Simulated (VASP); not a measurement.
# InSb (R3m) in VASP: a series of runs

Runs on InSb. Level: r2SCAN. Tasks: single point.

Everything below comes from runs of VASP 6.6.1. Logs are shortened: lines on timing, memory, paths and dates and some standing lists are left out, and cuts for length are marked.

## (1) The cell of the first run

Symmetry: R3m, No. 160, trigonal system. Conventional cell: a = 4.823 Å, b = 4.823 Å, c = 11.102 Å, α = 90.00°, β = 90.00°, γ = 120.00°. In (site symmetry 3m) has 4 Sb at 2.85 to 2.91 Å within 3.8 Å. Sb (site symmetry 3m) has 4 In at 2.85 to 2.91 Å within 3.8 Å.

## (2) Single point, r2SCAN (epitaxial 111 strain +4.0%)

File POSCAR:

```
InSb
1.0
   -0.1371891961      3.2735043421      3.2735043421
    3.2735043421     -0.1371891961      3.2735043421
    3.2735043421      3.2735043421     -0.1371891961
In Sb
1 1
Direct
   -0.0032587236     -0.0032587236     -0.0032587236
    0.2532587236      0.2532587236      0.2532587236
```

File INCAR.step1:

```
SYSTEM = InSb
PREC = Accurate
ENCUT = 550
ISMEAR = -1
SIGMA = 0.02
LREAL = .FALSE.
LASPH = .TRUE.
NELM = 120
NBANDS = 21
GGA = PE
ALGO = Normal
EDIFF = 1E-5
LWAVE = .TRUE.
LCHARG = .FALSE.
GGA_COMPAT = .FALSE.
```

File INCAR.step2:

```
SYSTEM = InSb
PREC = Accurate
ENCUT = 550
EDIFF = 1E-6
ISMEAR = -1
SIGMA = 0.02
LREAL = .FALSE.
LASPH = .TRUE.
NELM = 120
ALGO = Normal
ISIF = 2
LWAVE = .FALSE.
LCHARG = .FALSE.
METAGGA = R2SCAN
LMIXTAU = .TRUE.
NBANDS = 21
ISTART = 1
GGA_COMPAT = .FALSE.
```

File KPOINTS:

```
Automatic mesh
0
G
  6 6 6
  0 0 0
```

Potentials or basis: VASP PAW PBE potentials, release 64 (In_d, Sb_d_GW).

Started as:

```console
cat potpaw_PBE.64/In_d/POTCAR potpaw_PBE.64/Sb_d_GW/POTCAR > POTCAR
cp INCAR.step1 INCAR
mpirun -np 1 vasp_std > vasp.out
cp INCAR.step2 INCAR
mpirun -np 1 vasp_std > vasp.out
```

OUTCAR:

```text
SYSTEM = InSb
   PREC = Accurate
   ENCUT = 550
   EDIFF = 1E-6
   ISMEAR = -1
   LREAL = .FALSE.
   LASPH = .TRUE.
   NELM = 120
   ISIF = 2
   METAGGA = R2SCAN
   ISTART = 1

 ion  position               nearest neighbor table
   1  0.997  0.997  0.997-   2 2.85   2 2.91   2 2.91   2 2.91
   2  0.253  0.253  0.253-   1 2.85   1 2.91   1 2.91   1 2.91

  LATTYP: Found a trigonal (rhomboedric) cell.
 ALAT       =     4.6314665314
 COS(alpha) =     0.4576890959

  Lattice vectors:

 A1 = (  -0.1371891961,   3.2735043421,   3.2735043421)
 A2 = (   3.2735043421,  -0.1371891961,   3.2735043421)
 A3 = (   3.2735043421,   3.2735043421,  -0.1371891961)

Analysis of symmetry for initial positions (statically):
=====================================================================
 Subroutine PRICEL returns:
 Original cell was already a primitive cell.

 Routine SETGRP: Setting up the symmetry group for a
 trigonal (rhombohedral) supercell.

 Subroutine GETGRP returns: Found  6 space group operations
 (whereof  6 operations were pure point group operations)
 out of a pool of 12 trial point group operations.

The static configuration has the point symmetry C_3v.

Analysis of symmetry for dynamics (positions and initial velocities):
=====================================================================
 Subroutine PRICEL returns:
 Original cell was already a primitive cell.

 Routine SETGRP: Setting up the symmetry group for a
 trigonal (rhombohedral) supercell.

 Subroutine GETGRP returns: Found  6 space group operations
 (whereof  6 operations were pure point group operations)
 out of a pool of 12 trial point group operations.

The dynamic configuration has the point symmetry C_3v.

 Subroutine INISYM returns: Found  6 space group operations
 (whereof  6 operations are pure point group operations),
 and found     1 'primitive' translations

----------------------------------------------------------------------------------------

                                     Primitive cell

  volume of cell :      74.5643

  direct lattice vectors                    reciprocal lattice vectors
    -0.137189196  3.273504342  3.273504342    -0.143460123  0.149735378  0.149735378
     3.273504342 -0.137189196  3.273504342     0.149735378 -0.143460123  0.149735378
[... 78 lines left out ...]
   ICHARG =      0    charge: 1-file 2-atom 10-const
   ISPIN  =      1    spin polarized calculation?
   LNONCOLLINEAR =      F non collinear calculations
   LSORBIT =      F    spin-orbit coupling
   LASPH  =      T    aspherical Exc in radial PAW
   ENCUT  =  550.0 eV  40.42 Ry    6.36 a.u.   8.86  8.86  8.86*2*pi/ulx,y,z
   NELM   =    120;   NELMIN=  2; NELMDL=  0     # of ELM steps
   EDIFF  = 0.1E-05   stopping-criterion for ELM
   LREAL  =      F    real-space projection
   EDIFFG = 0.1E-04   stopping-criterion for IOM
   NSW    =      0    number of steps for IOM
   IBRION =     -1    ionic relax: 0-MD 1-quasi-New 2-CG
   NFREE  =      0    steps in history (QN), initial steepest desc. (CG)
   ISIF   =      2    stress and relaxation
   ISYM   =      2    0-nonsym 1-usesym 2-fastsym
   POTIM  = 0.5000    time-step for ionic-motion
   TEBEG  =    0.0;   TEEND  =   0.0 temperature during run
   PSTRESS=    0.0 pullay stress
   NELECT =      28.0000    total number of electrons
   NUPDOWN=      -1.0000    fix difference up-down
   EMIN   =  10.00;   EMAX   =-10.00  energy-range for DOS
   EFERMI =   0.00;   METHOD = LEGACY
   ISMEAR =    -1;   SIGMA  =   0.02  broadening in eV -4-tet -1-fermi 0-gaus
   EFERMI_NEDOS =   21; number of points for ismear=-14 and -15
   IALGO  =     38    algorithm
   IMIX   =      4    mixing-type and parameters
     AMIX     =   0.40;   BMIX     =  1.00
     AMIX_MAG =   1.60;   BMIX_MAG =  1.00
  volume/ion in A,a.u.               =      37.28       251.59
  Fermi-wavevector in a.u.,A,eV,Ry     =   1.181092  2.231940 18.979836  1.394979
  Thomas-Fermi vector in A             =   2.317372
   LORBIT       =      0    0 simple, 1 ext, 2 COOP (PROOUT), +10 PAW based schemes
   METAGGA = R2SCAN    functional components
   LHFCALC =     F    Hartree Fock is set to
   AEXX    =    0.0000 exact exchange contribution
   IVDW    =     0    specifies the selected vdW correction
   LEPSILON=     F    determine dielectric tensor
   LRPA    =     F    only Hartree local field effects (RPA)
 non-spin polarized calculation
  energy-cutoff  :      550.00
  volume of cell :       74.56
 maximum number of plane-waves:      2207
   NGX = 17   NGY = 17   NGZ = 17

 number of electron      27.9999994 magnetization

 Free energy of the ion-electron system (eV)
  ---------------------------------------------------
  ext. energy  EPLUGINS =         0.00000000
  ---------------------------------------------------
  free energy    TOTEN  =       -48.72230197 eV

  energy without entropy =      -48.72229679  energy(sigma->0) =      -48.72229938

 E-fermi :   3.2670     XC(G=0):  -9.1033

 val. band max:        3.1062771171   @ k =   0.0000   0.0000   0.0000
 cond. band min:       3.3955495597   @ k =   0.5000   0.5000   0.5000
 fundamental gap:      0.2892724426
 Fermi energy:         3.2669862402

 k-point     1 :       0.0000    0.0000    0.0000
  band No.  band energies     occupation
      1     -25.9136      2.00000
      2     -25.9136      2.00000
      3     -25.9087      2.00000
      4     -25.8945      2.00000
      5     -25.8945      2.00000
      6     -11.7203      2.00000
[... 565 lines left out ...]
     20      12.9958      0.00000
     21      14.0453      0.00000

 [... further k-points ...]

------------------------ aborting loop because EDIFF is reached ----------------------------------------

  FORCE on cell =-STRESS in cart. coord.  units (eV):
  Direction    XX          YY          ZZ          XY          YZ          ZX
  --------------------------------------------------------------------------------------
  -------------------------------------------------------------------------------------
  Total       -0.9915856     -0.9915856     -0.9915856      0.4884365      0.4884365      0.4884365
  in kB      -21.3063763    -21.3063763    -21.3063763     10.4951217     10.4951217     10.4951217
  external PRESSURE =     -21.3063763 kB  Pullay stress =       0.0000000 kB

 VOLUME and BASIS-vectors are now :
 -----------------------------------------------------------------------------
  energy-cutoff  :      550.00
  volume of cell :       74.56
      direct lattice vectors                 reciprocal lattice vectors
    -0.137189196  3.273504342  3.273504342    -0.143460123  0.149735378  0.149735378
     3.273504342 -0.137189196  3.273504342     0.149735378 -0.143460123  0.149735378
     3.273504342  3.273504342 -0.137189196     0.149735378  0.149735378 -0.143460123

 POSITION                                       TOTAL-FORCE (eV/Angst)
 -----------------------------------------------------------------------------------
      6.38893      6.38893      6.38893         0.000565      0.000565      0.000565
      1.62334      1.62334      1.62334        -0.000565     -0.000565     -0.000565
 -----------------------------------------------------------------------------------
    total drift:                               -0.000092     -0.000092     -0.000092

  FREE ENERGIE OF THE ION-ELECTRON SYSTEM (eV)
  ---------------------------------------------------
  free  energy   TOTEN  =       -48.7223019656 eV

  energy  without entropy=      -48.7222967895  energy(sigma->0) =      -48.72229938
```

OUTCAR.step1:

```text
SYSTEM = InSb
   PREC = Accurate
   ENCUT = 550
   ISMEAR = -1
   LREAL = .FALSE.
   LASPH = .TRUE.
[... 797 lines left out ...]
      6.38893      6.38893      6.38893        -0.018148     -0.018148     -0.018148
      1.62334      1.62334      1.62334         0.018148      0.018148      0.018148
 -----------------------------------------------------------------------------------
    total drift:                               -0.003193     -0.003193     -0.003193

  FREE ENERGIE OF THE ION-ELECTRON SYSTEM (eV)
  ---------------------------------------------------
  free  energy   TOTEN  =        -6.9184058580 eV

  energy  without entropy=       -6.9179770177  energy(sigma->0) =       -6.91819144
```

Wall time 3.2 min (1 thread of AMD EPYC 7R13 (Zen 3), shared host); peak memory 0.23 GiB.

What came out:

```
Free energy            : -48.7223 eV
Pressure               : -2.1 GPa
Band gap on the k mesh : 0.29 eV (least direct gap 0.37 eV)
```

Levels at points of the mesh, in eV from the valence-band top:
```csv
k point,band 12,band 13,band 14,band 15,band 16,band 17
"(0.00, 0.00, 0.00)",-0.32,0.00,0.00,0.37,3.20,3.20
"(0.50, 0.00, 0.00)",-5.27,-0.81,-0.62,0.91,4.22,4.34
"(0.50, 0.50, 0.00)",-5.56,-2.11,-1.76,1.47,2.04,7.90
"(0.50, 0.50, 0.50)",-5.15,-1.01,-1.01,0.29,3.98,3.98
```

Caveat: the cell differs from its parent crystal (epitaxial 111 strain +4.0%); semilocal functionals underestimate gaps, and a narrow one can read as zero; the PAW data sets were made with another functional, which shifts forces and pressure a little; spin-orbit coupling is left out, which moves the levels of the heavy elements. A k mesh can miss the band edges.

## (3) Single point, r2SCAN, non-collinear spin, zero start, spin-orbit coupling (epitaxial 111 strain +4.0%)

POSCAR is that of step 2.

File INCAR.step1:

```
SYSTEM = InSb
ALGO = Normal
EDIFF = 1E-4
ENCUT = 520
GGA = PE
GGA_COMPAT = .FALSE.
ISMEAR = -1
LASPH = .TRUE.
LCHARG = .FALSE.
LREAL = .FALSE.
LSORBIT = .TRUE.
LWAVE = .TRUE.
MAGMOM = 0 0 0 0 0 0
NBANDS = 30
NELM = 150
PREC = Accurate
SIGMA = 0.02
```

File INCAR.step2:

```
SYSTEM = InSb
ALGO = Normal
EDIFF = 1E-6
ENCUT = 520
GGA_COMPAT = .FALSE.
ISIF = 2
ISMEAR = -1
ISTART = 1
LASPH = .TRUE.
LCHARG = .FALSE.
LMIXTAU = .TRUE.
LORBIT = 11
LORBMOM = .TRUE.
LREAL = .FALSE.
LSORBIT = .TRUE.
LWAVE = .FALSE.
MAGMOM = 0 0 0 0 0 0
METAGGA = R2SCAN
NBANDS = 30
NELM = 150
PREC = Accurate
SIGMA = 0.02
```

File KPOINTS:

```
k-points
0
G
  6 6 6
  0 0 0
```

Potentials or basis: VASP PAW PBE potentials, release 64 (In_d, Sb).

Started as:

```console
cat potpaw_PBE.64/In_d/POTCAR potpaw_PBE.64/Sb/POTCAR > POTCAR
cp INCAR.step1 INCAR
mpirun -np 1 vasp_ncl > vasp.out
cp INCAR.step2 INCAR
mpirun -np 1 vasp_ncl > vasp.out
```

OUTCAR:

```text
SYSTEM = InSb
   EDIFF = 1E-6
   ENCUT = 520
   ISIF = 2
   ISMEAR = -1
   ISTART = 1
   LASPH = .TRUE.
   LORBIT = 11
   LREAL = .FALSE.
   LSORBIT = .TRUE.
   METAGGA = R2SCAN
   NELM = 150
   PREC = Accurate

 ion  position               nearest neighbor table
   1  0.997  0.997  0.997-   2 2.85   2 2.91   2 2.91   2 2.91
   2  0.253  0.253  0.253-   1 2.85   1 2.91   1 2.91   1 2.91

  LATTYP: Found a trigonal (rhomboedric) cell.
 ALAT       =     4.6314665314
 COS(alpha) =     0.4576890959

  Lattice vectors:

 A1 = (  -0.1371891961,   3.2735043421,   3.2735043421)
 A2 = (   3.2735043421,  -0.1371891961,   3.2735043421)
 A3 = (   3.2735043421,   3.2735043421,  -0.1371891961)

Analysis of symmetry for initial positions (statically):
[... 1084 lines left out ...]
     0.0000000     0.0000000     0.0000000     0.0000000     0.0000000     0.0000000     0.0000000
     0.0000000     0.0000000     0.0000000     0.0000000     0.0000000     0.0000000     0.0000000
     0.0000000     0.0000000     0.0000000     0.0000000     0.0000000     0.0000000     0.0000000
     0.0000000     0.0000000     0.0000000     0.0000000     0.0000000     0.0000000     0.0000000
     0.0000000     0.0000000     0.0000000     0.0000000     0.0000000     0.0000000     0.0000000

 total charge

# of ion       s       p       d       tot
------------------------------------------
    1        0.864   0.665   9.859  11.387
    2        1.118   1.306   0.017   2.441
--------------------------------------------------
tot          1.982   1.971   9.875  13.828

 magnetization (x)

# of ion       s       p       d       tot
------------------------------------------
    1        0.000   0.000  -0.000  -0.000
    2        0.000   0.000  -0.000   0.000
--------------------------------------------------
tot          0.000   0.000  -0.000   0.000

 magnetization (y)

# of ion       s       p       d       tot
------------------------------------------
    1        0.000   0.000   0.000   0.000
    2        0.000   0.000   0.000   0.000
--------------------------------------------------
tot          0.000   0.000   0.000   0.000

 magnetization (z)

# of ion       s       p       d       tot
------------------------------------------
    1        0.000   0.000   0.000   0.000
    2        0.000  -0.000   0.000  -0.000
--------------------------------------------------
tot          0.000  -0.000   0.000  -0.000
```

Wall time 11 min (1 thread of Intel Xeon Platinum 8488C (Sapphire Rapids), shared host); peak memory 0.56 GiB.

Results:

| Quantity | Value |
| --- | --- |
| Free energy | -48.7882 eV |
| Pressure | -2.0 GPa |
| Net moment | 0.00 μB per cell |
| Valence electrons inside the program's atomic spheres | In 11.39; Sb 2.44 |

Forces on the atoms (eV/Å):
```
In   0.001  0.001  0.001
Sb  -0.001 -0.001 -0.001
```

Moments on the atoms (μB; x, y, z):
```
In  0.00 0.00 0.00
Sb  0.00 0.00 0.00
```

Caveat: the cell differs from its parent crystal (epitaxial 111 strain +4.0%); the PAW data sets were made with another functional, which shifts forces and pressure a little.
